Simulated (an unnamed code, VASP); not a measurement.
MgSe in VASP and in the unnamed code

Contents of INCAR:

```
SYSTEM = MgSe
  PREC = Accurate
  ENCUT = 600
  EDIFF = 1E-6
  ISMEAR = 0
  SIGMA = 0.01
  LREAL = .FALSE.
  LASPH = .TRUE.
  NELM = 120
  ALGO = Normal
  ISIF = 2
  LWAVE = .FALSE.
  LCHARG = .FALSE.
  GGA = PS
  NBANDS = 11
  GGA_COMPAT = .FALSE.
```

KPOINTS

```
regular mesh
0
G
  4 4 4
  0 0 0
```

Contents of POSCAR:

```
MgSe
1.0
    0.0000000000      2.9735414851      2.9735414851
    2.9735414851      0.0000000000      2.9735414851
    2.9735414851      2.9735414851      0.0000000000
Mg Se
1 1
Direct
    0.0000000000      0.0000000000      0.0000000000
    0.2500000000      0.2500000000      0.2500000000
```

Input for the unnamed code:

```yaml
crystal:
  lattice:
    - [0.0, 2.9735414851, 2.9735414851]
    - [2.9735414851, 0.0, 2.9735414851]
    - [2.9735414851, 2.9735414851, 0.0]
  atoms:
    - { symbol: Mg, position: [0.0, 0.0, 0.0] }
    - { symbol: Se, position: [0.25, 0.25, 0.25] }
kpoints:
  mp_grid: { grid: [4, 4, 4] }
hamiltonian:
  xc: pbesol
scf:
  occupations: { method: fixed }
output:
  optics:
    e_range: [0, 6]
    de: 0.05
    sigma: 0.03
    scissors: 0.3
    scheme: fermi_dirac
    bands: scf
```

Alike in both runs: task single point; functional PBEsol; k mesh 4 × 4 × 4; no spin polarisation.

|  | VASP | unnamed code |
| --- | --- | --- |
| version | VASP 6.6.1 | unnamed code |
| potentials or method | VASP PAW PBE potentials, release 64 (Mg, Se) | plane waves, PAW |
| plane-wave cutoff (eV) | 600 | 420 |
| occupations | gaussian, width 0.01 eV | fixed |
| valence electrons in the cell | 8 | 26 |

```tsv
	VASP	unnamed code	unnamed code less VASP
gap on the k mesh at the Fermi level (eV)	2.49	2.49	-0.003
```

VASP's potentials were made for PBE, not for PBEsol. VASP's potentials hold 8 valence electrons a cell and the unnamed code's 26, so a difference there can come from the potentials and not from the codes.

The k mesh is coarse, so the values compare programs but aren't converged.

How long it took:

|  | VASP | unnamed code |
| --- | --- | --- |
| wall time | not given | 1.6 s |
| run on | 1 core | 4 threads |
| processor | Intel Xeon 6975P-C (Granite Rapids) | Arm Neoverse V1 |
| launch command | `mpirun -np 1 vasp_std > vasp.out` | `dft run input.yaml --threads 4 --pin off --max-ram 3686MiB --backend cpu --events-out ev --progress --plain --runs-dir out` |

Each time is that of a single run on a host shared with other jobs, which can slow it. A run may also have computed things that aren't shown. The unnamed code was a development build. These times show the scale of the cost.
